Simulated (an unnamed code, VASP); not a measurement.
**HfC: VASP beside the unnamed code**

The input INCAR:

```
PREC     = Accurate       # precision mode
ENCUT    = 520            # plane-wave cutoff, eV
EDIFF    = 1E-7           # SCF threshold, eV
ISMEAR   = -1             # smearing method
SIGMA    = 0.05           # smearing width, eV
LREAL    = F              # projectors in reciprocal space
LASPH    = T              # aspherical terms in the spheres
NELM     = 100            # most SCF steps
ALGO     = Normal         # electronic algorithm
ISIF     = 2              # what is computed and relaxed
LWAVE    = F              # write WAVECAR
LCHARG   = F              # write CHGCAR
GGA      = PS             # functional
NBANDS   = 14             # bands
```

The input KPOINTS:

```
Automatic mesh
0
Gamma
  15 15 15
```

File POSCAR:

```
HfC
1.0
    0.0000000000      2.3250000000      2.3482500000
    2.3250000000      0.0000000000      2.3482500000
    2.3250000000      2.3250000000      0.0000000000
Hf C
1 1
Direct
    0.5000000000      0.5000000000      0.5000000000
    0.0000000000      0.0000000000      0.0000000000
```

Input for the unnamed code:

```yaml
crystal:
  lattice:
    - [0.0, 2.325, 2.34825]
    - [2.325, 0.0, 2.34825]
    - [2.325, 2.325, 0.0]
  atoms:
    - { symbol: Hf, position: [0.5, 0.5, 0.5] }
    - { symbol: C, position: [0.0, 0.0, 0.0] }
kpoints:
  mp_grid: { grid: [15, 15, 15] }
  band_path:
    path:
      - [0.0, 0.0, 0.0]
      - [0.0, 0.5, 0.5]
      - [0.25, 0.75, 0.5]
      - [0.0, 0.5, 0.0]
      - [0.0, 0.0, 0.0]
      - [0.5, 0.5, 0.0]
      - [0.3725370062, 0.6274629938, 0.0]
      - [-0.3725370062, 0.3725370062, 0.0]
      - [0.0, 0.0, 0.0]
    npoints: 5
scf:
  occupations: { method: fermi_dirac, width: 0.05 }
hamiltonian:
  xc: pbesol
  pseudopotentials: { kind: all_electron, lapw: { basis_error: 0.001 } }
output:
  forces: true
  stress: true
  eigenvalues: true
```

Change from the starting cell: zz strain of +1 %.

Alike in both runs: task single point; functional PBEsol; k mesh 15 × 15 × 15; occupations fermi-dirac, width 0.05 eV; no spin polarisation.

|  | VASP | unnamed code |
| --- | --- | --- |
| version | VASP 6.6.1 | unnamed code |
| potentials or method | VASP PAW PBE potentials, release 64 (Hf_pv, C), cutoff 520 eV | all-electron LAPW, scalar-relativistic |

The unnamed code gave:

| Quantity | Value |
| --- | --- |
| pressure (GPa) | -8.6 |
| traceless stress, the component that is largest in VASP (GPa) | -2.33 |

**Question.** What did VASP give for the same quantities?

**Answer.** Pressure (GPa): -9.1; traceless stress, the component that is largest in VASP (GPa): -2.37.

VASP's potentials were made for PBE, not for PBEsol. The unnamed code ran all-electron here, and VASP with PAW potentials.

Spin-orbit coupling is off throughout.

How long it took:

|  | VASP | unnamed code |
| --- | --- | --- |
| wall time | not given | 70 s |
| run on | 1 core | 1 thread |
| processor | Intel Xeon Platinum 8259CL (Skylake/Cascade Lake) | Arm Neoverse V2 |
| launch command | `mpirun -np 1 vasp_std > vasp.out` | `dft run input.yaml --threads 1 --pin off --max-ram 3072MiB --backend cpu --events-out ev --progress --plain --runs-dir out` |

Each time is that of a single run on a host shared with other jobs, which can slow it. A time includes anything else that the run computed. The unnamed code was a development build. These times show the scale of the cost.
